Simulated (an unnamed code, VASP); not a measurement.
## Two plane-wave programs on CeAg

```
Ag Ce
1.0
     3.66931    0.00000    0.00000
     0.00000    3.66931    0.00000
     0.00000    0.00000    3.66931
Ag Ce
1 1
Cartesian
  0.0000 0.0000 0.0000
  1.8347 1.8347 1.8347
```

Alike in both runs: functional r2SCAN; dispersion D3(BJ); k mesh 5 × 5 × 5; occupations fermi-dirac, width 0.0241 eV; no spin polarisation.

The unnamed code relaxed the structure, and its values are those at the end. VASP's run is a single point on that final structure, the one shown.

|  | VASP | unnamed code |
| --- | --- | --- |
| version | VASP 6.6.1 | unnamed code |
| potentials or method | VASP PAW PBE potentials, release 64 (Ag, Ce) | PAW plane waves |
| plane-wave cutoff (eV) | 800 | 500 |
| valence electrons in the cell | 23 | 31 |

The unnamed code gave:

* gap on the k mesh at the Fermi level (eV): none
* pressure (GPa): 0.0

Task: Estimate VASP's values.

Result: gap on the k mesh at the Fermi level (eV): none; pressure (GPa): -0.1.

VASP's potentials were made for PBE, not for r2SCAN. A gap of «none» marks a metal or a gap that the smearing closes. VASP's potentials hold 23 valence electrons a cell and the unnamed code's 31, so a difference there can come from the potentials and not from the codes. The unnamed code's warnings: dispersion damping borrowed.

Neither program's run includes spin-orbit coupling.
